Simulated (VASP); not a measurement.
# Mg (I4_1/amd) in VASP: further runs

Runs on Mg. Level: PBE. Tasks: single point.

All numbers are computed with VASP 6.6.1; they aren't measurements. Logs are shortened: lines on timing, memory, paths and dates and some standing lists are left out, and cuts for length are marked.

### 1 The cell of the first run

Symmetry: I4_1/amd, No. 141, tetragonal system. The conventional cell has a = 4.320 Å, b = 4.320 Å, c = 2.371 Å, α = 90.00°, β = 90.00°, γ = 90.00°. Within 3.0 Å of Mg (site symmetry -4m2) lie 10 Mg at 2.24 to 2.80 Å.

### 2 Single point, PBE (11.06 Å³/atom)

The input, POSCAR:

```
Mg
1.0
   -2.1602210886      2.1602210886      1.1854518851
    2.1602210886     -2.1602210886      1.1854518851
    2.1602210886      2.1602210886     -1.1854518851
Mg
2
Direct
   -0.3750000000     -0.1250000000     -0.2500000000
    0.3750000000      0.1250000000      0.2500000000
```

The input, INCAR.step1:

```
SYSTEM = Mg
ALGO = Normal
EDIFF = 1E-6
ENCUT = 520
GGA = PE
ISIF = 2
ISMEAR = -1
LASPH = .TRUE.
LCHARG = .TRUE.
LREAL = .FALSE.
LWAVE = .FALSE.
NBANDS = 9
NELM = 60
PREC = Accurate
SIGMA = 0.05
```

The input, KPOINTS.step1:

```
k-points
0
G
  16 16 16
  0 0 0
```

The input, INCAR.step2:

```
SYSTEM = Mg
ALGO = Normal
EDIFF = 1E-6
ENCUT = 520
GGA = PE
ICHARG = 11
ISIF = 2
ISMEAR = -5
LASPH = .TRUE.
LCHARG = .FALSE.
LORBIT = 11
LREAL = .FALSE.
LWAVE = .FALSE.
NEDOS = 2001
NELM = 60
PREC = Accurate
SIGMA = 0.05
```

The input, KPOINTS.step2:

```
k-points
0
G
  24 24 24
  0 0 0
```

Potentials or basis: VASP PAW PBE potentials, release 64 (Mg).

The run is started by

```console
cat potpaw_PBE.64/Mg/POTCAR > POTCAR
cp INCAR.step1 INCAR
cp KPOINTS.step1 KPOINTS
mpirun -np 1 vasp_std > vasp.out
cp INCAR.step2 INCAR
cp KPOINTS.step2 KPOINTS
mpirun -np 1 vasp_std > vasp.out
```

OUTCAR:

```text
SYSTEM = Mg
   EDIFF = 1E-6
   ENCUT = 520
   GGA = PE
   ICHARG = 11
   ISIF = 2
   ISMEAR = -5
   LASPH = .TRUE.
   LORBIT = 11
   LREAL = .FALSE.
   NELM = 60
   PREC = Accurate

 ion  position               nearest neighbor table
   1  0.625  0.875  0.750-   2 2.24   2 2.24   2 2.24   2 2.24   2 2.80   2 2.80   2 2.80   2 2.80

   2  0.375  0.125  0.250-   1 2.24   1 2.24   1 2.24   1 2.24   1 2.80   1 2.80   1 2.80   1 2.80

  LATTYP: Found a body centered tetragonal cell.
 ALAT       =     4.3204421772
 C/A-ratio  =     0.5487641480

  Lattice vectors:

 A1 = (  -2.1602210886,   2.1602210886,   1.1854518851)
 A2 = (   2.1602210886,  -2.1602210886,   1.1854518851)
 A3 = (   2.1602210886,   2.1602210886,  -1.1854518851)

Analysis of symmetry for initial positions (statically):
=====================================================================
 Subroutine PRICEL returns:
 Original cell was already a primitive cell.

 Routine SETGRP: Setting up the symmetry group for a
 body centered tetragonal supercell.

 Subroutine GETGRP returns: Found 16 space group operations
 (whereof  4 operations were pure point group operations)
 out of a pool of 16 trial point group operations.

The static configuration has the point symmetry C_2h.
 The point group associated with its full space group is D_4h.

Analysis of symmetry for dynamics (positions and initial velocities):
=====================================================================
 Subroutine PRICEL returns:
 Original cell was already a primitive cell.

 Routine SETGRP: Setting up the symmetry group for a
 body centered tetragonal supercell.

 Subroutine GETGRP returns: Found 16 space group operations
 (whereof  4 operations were pure point group operations)
 out of a pool of 16 trial point group operations.

The dynamic configuration has the point symmetry C_2h.
 The point group associated with its full space group is D_4h.

 Subroutine INISYM returns: Found 16 space group operations
 (whereof  4 operations are pure point group operations),
 and found     1 'primitive' translations

----------------------------------------------------------------------------------------

                                     Primitive cell

  volume of cell :      22.1279

  direct lattice vectors                    reciprocal lattice vectors
    -2.160221089  2.160221089  1.185451885     0.000000000  0.231457790  0.421780088
     2.160221089 -2.160221089  1.185451885     0.231457790  0.000000000  0.421780088
     2.160221089  2.160221089 -1.185451885     0.231457790  0.231457790  0.000000000

  length of vectors
     3.276950789  3.276950789  3.276950789     0.481114489  0.481114489  0.327330746

  position of ions in fractional coordinates (direct lattice)
     0.625000000  0.875000000  0.750000000
     0.375000000  0.125000000  0.250000000

  ion indices of the primitive-cell ions
   primitive index   ion index
                 1           1
                 2           2

----------------------------------------------------------------------------------------

 KPOINTS: k-points

Automatic generation of k-mesh.
 Grid dimensions read from file:
 generate k-points for:   24   24   24

 Generating k-lattice:

  Cartesian coordinates                     Fractional coordinates (reciprocal lattice)
     0.000000000  0.009644075  0.017574170     0.041666667  0.000000000  0.000000000
     0.009644075  0.000000000  0.017574170     0.000000000  0.041666667  0.000000000
     0.009644075  0.009644075  0.000000000     0.000000000  0.000000000  0.041666667

  Length of vectors
     0.020046437  0.020046437  0.013638781

  Shift w.r.t. Gamma in fractional coordinates (k-lattice)
     0.000000000  0.000000000  0.000000000

 TETIRR: Found  33868 inequivalent tetrahedra from    82944

 Subroutine IBZKPT returns following result:
 ===========================================

 Found   1063 irreducible k-points:

 Following reciprocal coordinates:
            Coordinates               Weight
  0.000000  0.000000  0.000000      1.000000
  0.041667 -0.000000  0.000000      8.000000
  0.083333 -0.000000  0.000000      8.000000
  0.125000 -0.000000  0.000000      8.000000
  0.166667 -0.000000  0.000000      8.000000
  0.208333 -0.000000  0.000000      8.000000
[... 16 lines left out ...]
  0.416667  0.041667  0.000000     16.000000
  0.458333  0.041667  0.000000     16.000000
 [... further k-points ...]
   k-points           NKPTS =   1063   k-points in BZ     NKDIM =   1063   number of bands    NBANDS=      6
   number of dos      NEDOS =   2001   number of ions     NIONS =      2
   total plane-waves  NPLWV =  13824
   dimension x,y,z NGX =    24 NGY =   24 NGZ =   24
   dimension x,y,z NGXF=    48 NGYF=   48 NGZF=   48
   ions per type =               2
   NGX,Y,Z   is equivalent  to a cutoff of  12.18, 12.18, 12.18 a.u.
   NGXF,Y,Z  is equivalent  to a cutoff of  24.35, 24.35, 24.35 a.u.
 SYSTEM =  Mg
   PREC   = accura    normal or accurate (medium, high low for compatibility)
   ISTART =      0    job   : 0-new  1-cont  2-samecut
   ICHARG =     11    charge: 1-file 2-atom 10-const
   ISPIN  =      1    spin polarized calculation?
   LNONCOLLINEAR =      F non collinear calculations
   LSORBIT =      F    spin-orbit coupling
   LASPH  =      T    aspherical Exc in radial PAW
   ENCUT  =  520.0 eV  38.22 Ry    6.18 a.u.   6.09  6.09  6.09*2*pi/ulx,y,z
   NELM   =     60;   NELMIN=  2; NELMDL=  0     # of ELM steps
   EDIFF  = 0.1E-05   stopping-criterion for ELM
   LREAL  =      F    real-space projection
   EDIFFG = 0.1E-04   stopping-criterion for IOM
   NSW    =      0    number of steps for IOM
   IBRION =     -1    ionic relax: 0-MD 1-quasi-New 2-CG
   NFREE  =      0    steps in history (QN), initial steepest desc. (CG)
   ISIF   =      2    stress and relaxation
   ISYM   =      2    0-nonsym 1-usesym 2-fastsym
   POTIM  = 0.5000    time-step for ionic-motion
   TEBEG  =    0.0;   TEEND  =   0.0 temperature during run
   PSTRESS=    0.0 pullay stress
   NELECT =       4.0000    total number of electrons
   NUPDOWN=      -1.0000    fix difference up-down
   EMIN   =  10.00;   EMAX   =-10.00  energy-range for DOS
   EFERMI =   0.00;   METHOD = LEGACY
   ISMEAR =    -5;   SIGMA  =   0.05  broadening in eV -4-tet -1-fermi 0-gaus
   EFERMI_NEDOS =   21; number of points for ismear=-14 and -15
   IALGO  =     38    algorithm
   IMIX   =      4    mixing-type and parameters
     AMIX     =   0.40;   BMIX     =  1.00
     AMIX_MAG =   1.60;   BMIX_MAG =  1.00
  volume/ion in A,a.u.               =      11.06        74.66
  Fermi-wavevector in a.u.,A,eV,Ry     =   0.925653  1.749230 11.657919  0.856833
  Thomas-Fermi vector in A             =   2.051530
   LORBIT       =     11    0 simple, 1 ext, 2 COOP (PROOUT), +10 PAW based schemes
   GGA     = PE    functional components
   LHFCALC =     F    Hartree Fock is set to
   AEXX    =    0.0000 exact exchange contribution
   IVDW    =     0    specifies the selected vdW correction
   LEPSILON=     F    determine dielectric tensor
   LRPA    =     F    only Hartree local field effects (RPA)
 non-spin polarized calculation
 Fermi weights with tetrahedron method with Bloechl corrections
  energy-cutoff  :      520.00
  volume of cell :       22.13
 maximum number of plane-waves:       612

 number of electron       4.0000000 magnetization

 Free energy of the ion-electron system (eV)
  ---------------------------------------------------
  ext. energy  EPLUGINS =         0.00000000
  ---------------------------------------------------
  free energy    TOTEN  =         2.57201038 eV

  energy without entropy =        2.57201038  energy(sigma->0) =        2.57201038

 E-fermi :   8.0916     XC(G=0): -11.0997

 val. band max:        8.1499175954   @ k =  -0.4583  -0.4583   0.2917
 cond. band min:       8.0424967989   @ k =   0.5000   0.5000   0.3333
 fundamental gap:     -0.1074207965
 Fermi energy:         8.0916241026

 k-point     1 :       0.0000    0.0000    0.0000
  band No.  band energies     occupation
      1      -2.6573      2.00000
      2       9.8187      0.00000
      3      11.9901      0.00000
      4      11.9901      0.00000
      5      15.0104      0.00000
      6      21.2496      0.00000

 k-point     2 :       0.0417   -0.0000    0.0000
  band No.  band energies     occupation
      1      -2.5958      2.00000
      2       9.7363      0.00000
      3      11.9311      0.00000
      4      12.1740      0.00000
      5      15.1247      0.00000
      6      21.2135      0.00000

 k-point     3 :       0.0833   -0.0000    0.0000
  band No.  band energies     occupation
      1      -2.4118      2.00000
      2       9.5553      0.00000
      3      11.7850      0.00000
      4      12.6597      0.00000
      5      15.4264      0.00000
      6      21.0624      0.00000

 k-point     4 :       0.1250   -0.0000    0.0000
  band No.  band energies     occupation
      1      -2.1068      2.00000
      2       9.3712      0.00000
      3      11.6096      0.00000
      4      13.3508      0.00000
      5      15.8214      0.00000
      6      20.3521      0.00000
[... 154 lines left out ...]
 k-point    22 :       0.3750    0.0417    0.0000
  band No.  band energies     occupation
      1       2.8613      2.00000
      2       8.4195      0.26753
      3      10.2612      0.00000
      4      12.9089      0.00000
      5      13.3551      0.00000
      6      15.7370      0.00000

 k-point    23 :       0.4167    0.0417    0.0000
  band No.  band energies     occupation
      1       3.9213      2.00000
      2       7.1757      2.07964
      3      10.4566      0.00000
      4      12.3556      0.00000
      5      13.4366      0.00000
      6      15.4109      0.00000

 k-point    24 :       0.4583    0.0417    0.0000
  band No.  band energies     occupation
      1       4.8450      2.00000
      2       6.1607      2.00000
      3      10.3994      0.00000
      4      12.2659      0.00000
      5      13.3756      0.00000
      6      15.3634      0.00000

 [... further k-points ...]

------------------------ aborting loop because EDIFF is reached ----------------------------------------

  FORCE on cell =-STRESS in cart. coord.  units (eV):
  Direction    XX          YY          ZZ          XY          YZ          ZX
  --------------------------------------------------------------------------------------
  -------------------------------------------------------------------------------------
  Total       15.0491283     15.0491283     15.1156003     -0.0000000     -0.0000000      0.0000000
  in kB     1089.6363963   1089.6363963   1094.4493184     -0.0000000     -0.0000000      0.0000000
  external PRESSURE =    1091.2407037 kB  Pullay stress =       0.0000000 kB

 VOLUME and BASIS-vectors are now :
 -----------------------------------------------------------------------------
  energy-cutoff  :      520.00
  volume of cell :       22.13
      direct lattice vectors                 reciprocal lattice vectors
    -2.160221089  2.160221089  1.185451885     0.000000000  0.231457790  0.421780088
     2.160221089 -2.160221089  1.185451885     0.231457790  0.000000000  0.421780088
     2.160221089  2.160221089 -1.185451885     0.231457790  0.231457790  0.000000000

 POSITION                                       TOTAL-FORCE (eV/Angst)
 -----------------------------------------------------------------------------------
      2.16022      1.08011      0.88909        -0.000000      0.000000     -0.000000
      0.00000      1.08011      0.29636         0.000000     -0.000000      0.000000
 -----------------------------------------------------------------------------------
    total drift:                                0.000000     -0.000000     -0.000000

  FREE ENERGIE OF THE ION-ELECTRON SYSTEM (eV)
  ---------------------------------------------------
  free  energy   TOTEN  =         2.5720103839 eV

  energy  without entropy=        2.5720103839  energy(sigma->0) =        2.57201038

 total charge

# of ion       s       p       d       tot
------------------------------------------
    1        0.319   0.316   0.066   0.700
    2        0.319   0.316   0.066   0.700
--------------------------------------------------
tot          0.637   0.631   0.132   1.401
```

It took 1.9 min on 1 thread of Intel Xeon Platinum 8488C (Sapphire Rapids), shared host; peak memory 0.3 GiB.

What came out:

- Valence electrons inside the program's atomic spheres: Mg 0.70

### 3 Single point, PBE (12.87 Å³/atom)

This run uses another cell than the first one, of 12.87 Å³/atom.

The input, POSCAR:

```
Mg
1.0
   -2.2786470153      2.2786470153      1.2388758165
    2.2786470153     -2.2786470153      1.2388758165
    2.2786470153      2.2786470153     -1.2388758165
Mg
2
Direct
   -0.3750000000     -0.1250000000     -0.2500000000
    0.3750000000      0.1250000000      0.2500000000
```

The input, INCAR.step1:

```
SYSTEM = Mg
PREC = Accurate ; ENCUT = 520
EDIFF = 1E-6 ; ISMEAR = -1
SIGMA = 0.05 ; LREAL = .False.
LASPH = .True. ; NELM = 80
ALGO = Normal ; ISIF = 2
LWAVE = .False. ; LCHARG = .True.
GGA = PE ; NBANDS = 9
```

The input, KPOINTS.step1:

```
Automatic mesh
0
Gamma
  16 16 16
  0 0 0
```

The input, INCAR.step2:

```
SYSTEM = Mg
PREC = Accurate ; ENCUT = 520
EDIFF = 1E-6 ; ISMEAR = -5
SIGMA = 0.05 ; LREAL = .False.
LASPH = .True. ; NELM = 80
ALGO = Normal ; ISIF = 2
LWAVE = .False. ; LCHARG = .False.
GGA = PE ; LORBIT = 11
NEDOS = 2001 ; ICHARG = 11
```

The input, KPOINTS.step2:

```
Automatic mesh
0
Gamma
  24 24 24
  0 0 0
```

Potentials or basis: VASP PAW PBE potentials, release 64 (Mg).

The run is started by

```console
cat potpaw_PBE.64/Mg/POTCAR > POTCAR
cp INCAR.step1 INCAR
cp KPOINTS.step1 KPOINTS
mpirun -np 1 vasp_std > vasp.out
cp INCAR.step2 INCAR
cp KPOINTS.step2 KPOINTS
mpirun -np 1 vasp_std > vasp.out
```

Wall time 4.5 min (1 thread of Intel Xeon Platinum 8488C (Sapphire Rapids), shared host); peak memory 0.32 GiB.

The run converged. Its results:

| Property | Result |
| --- | --- |
| Valence electrons inside the program's atomic spheres | Mg 0.60 |

Levels at points of the mesh, in eV from the Fermi level:
| k point | band 1 | band 2 | band 3 | band 4 | band 5 |
| --- | --- | --- | --- | --- | --- |
| (0.00, 0.00, 0.00) | -9.89 | 2.05 | 3.24 | 3.24 | 6.08 |
| (0.50, 0.00, 0.00) | -2.88 | -1.86 | 2.67 | 3.79 | 4.41 |
| (0.50, 0.50, 0.00) | -6.34 | -6.34 | 5.91 | 5.91 | 7.43 |
| (0.50, 0.50, 0.50) | -3.57 | -3.57 | -2.18 | -2.18 | 12.08 |
